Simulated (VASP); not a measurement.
The system is Hf.

```
Hf
1.0
     4.47000    0.00000    0.00000
     0.00000    4.47000    0.00000
     0.00000    0.00000    4.47000
Hf
4
Direct
  0.00000 0.00000 0.00000
  0.00000 0.50000 0.50000
  0.50000 0.00000 0.50000
  0.50000 0.50000 0.00000
```

This isn't the form of Hf at room conditions, which is hcp.

```yaml
Program: VASP 6.6.1
Task: relaxation of cell and atoms
Functional: LDA
Potentials_or_basis: VASP PAW LDA potentials, release 64 (Hf_pv)
Cutoff: 500 eV
k_mesh: 5 × 5 × 5
Occupations: fermi-dirac, width 0.05 eV
Spin: no spin polarisation
```

At the start: pressure -8.4 GPa; volume 22.33 Å³/atom.

Task: Where does the relaxation end?

Result: Over 4 steps the energy falls by 47.1 meV/atom and the volume is 20.64 Å³/atom (-7.6 %); space group Fm-3m (No. 225, to 0.1 Å) before and after.

Step by step:
| step | energy change (eV) | largest force (eV/Å) | pressure (GPa) | volume (Å³) |
| --- | --- | --- | --- | --- |
| 1 | 0.0000 | 0.0000 | -8.39 | 89.31 |
| 2 | 0.1128 | 0.0000 | 13.78 | 75.04 |
| 3 | -0.1883 | 0.0000 | -0.21 | 82.69 |
| 4 | -0.1884 | 0.0000 | -0.02 | 82.56 |

Final structure:
```
Hf
1.0
     4.35434    0.00000    0.00000
     0.00000    4.35434    0.00000
     0.00000    0.00000    4.35434
Hf
4
Direct
  0.00000 0.00000 0.00000
  0.00000 0.50000 0.50000
  0.50000 0.00000 0.50000
  0.50000 0.50000 0.00000
```

Run time: the LDA cell relaxation behind this (4 atoms in its input) took 56 s (wall time) on one MPI rank of Intel Xeon 8481C. Command: `mpirun -np 1 vasp_std > vasp.out`. The host was shared, so the time is rough.
